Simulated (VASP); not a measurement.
Runs of VASP 6.6.1 on Li3O2. The structure is that of space group Pn-3m (No. 224), or close to it. The cells are those of the table. 

| task | spin | cell | gap on the mesh (eV) | pressure (GPa) | moment (μB) |
| --- | --- | --- | --- | --- | --- |
| single point | collinear, ferromagnetic start | a = 4.906 Å, 10 atoms | none | -9.5 | 2.00 |
| single point | off | a = 4.906 Å, 10 atoms | none | (a) | - |
| relaxation of cell and atoms | collinear, ferromagnetic start | relaxed from a = 4.906 Å, 10 atoms | none | 0.2 | 2.00 |
| single point | collinear, ferromagnetic start | a = 4.559 Å, 10 atoms | none | -0.3 | 2.00 |

Alike in all rows: level PBE; potentials or basis VASP PAW PBE potentials, release 64 (Li_sv, O); k mesh 4 × 4 × 4; cutoff (eV) 750; smearing gaussian 0.1 eV.

Question: Fill in the values left out.

Answer: (a) -9.7.

Caveats: the cell stands under tension (at least some runs).

A gap of «none» marks levels without a gap at the run's occupations.

Wall times with 10 atoms in the input: PBE single point (3 runs), 78 s to 3.2 min each; PBE cell relaxation, 10 min. They ran on one MPI rank of virtual AMD Turin. The times give a sense of scale, and aren't a controlled comparison. The hosts were shared, so the times are rough.
